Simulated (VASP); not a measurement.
Set up this calculation in VASP 6.6.1, as the native input.

- Task: single point
- Functional: PBEsol
- Potentials or basis: VASP PAW PBE potentials, release 64 (Hf_pv)
- Cutoff: 520 eV
- k mesh: 20 × 20 × 1
- Occupations: methfessel-paxton, width 0.1 eV
- Spin: no spin polarisation
- Dipole correction: yes
- Further INCAR settings: ALGO = Normal; EDIFF = 1e-06; NBANDS = 39

The structure of Hf lies in POSCAR:

```
Hf
1.0
    3.1590465010      0.0000000000      0.0000000000
    1.5795232500      2.7358145220      0.0000000000
    0.0000000000      0.0000000000     28.4984132530
Hf
6
Direct
    0.6666666667      0.6666666667      0.2807173834
    0.0000000000      0.0000000000      0.3684304301
    0.6666666667      0.6666666667      0.4561434767
    0.0000000000      0.0000000000      0.5438565233
    0.6666666667      0.6666666667      0.6315695699
    0.0000000000      0.0000000000      0.7192826166
```

The input as run:

INCAR

```
PREC = Accurate
ENCUT = 520
EDIFF = 1E-6
ISMEAR = 1
SIGMA = 0.1
LREAL = F
LASPH = T
NELM = 60
ALGO = Normal
ISIF = 2
LWAVE = F
LCHARG = F
LDIPOL = T
IDIPOL = 3
DIPOL = 0.5 0.5 0.500
GGA = PS
NBANDS = 39
```

KPOINTS

```
Automatic mesh
0
Gamma
  20 20 1
```

Potentials or basis: VASP PAW PBE potentials, release 64 (Hf_pv).

Command:

```console
$ cat potpaw_PBE.64/Hf_pv/POTCAR > POTCAR
$ mpirun -np 1 vasp_std > vasp.out
```

It gave:

```
Largest force          : 0.783 eV/Å
Band gap on the k mesh : zero (bands 30 and 31 overlap by 1.51 eV)
```

Caveat: the PAW data sets were made with another functional, which shifts forces and pressure a little; spin-orbit coupling is left out, which moves the levels of the heavy elements.

Wall time 11 min on 1 thread of AMD EPYC 9R45 96-Core Processor (Zen 5) (shared host), peak memory 0.48 GiB.
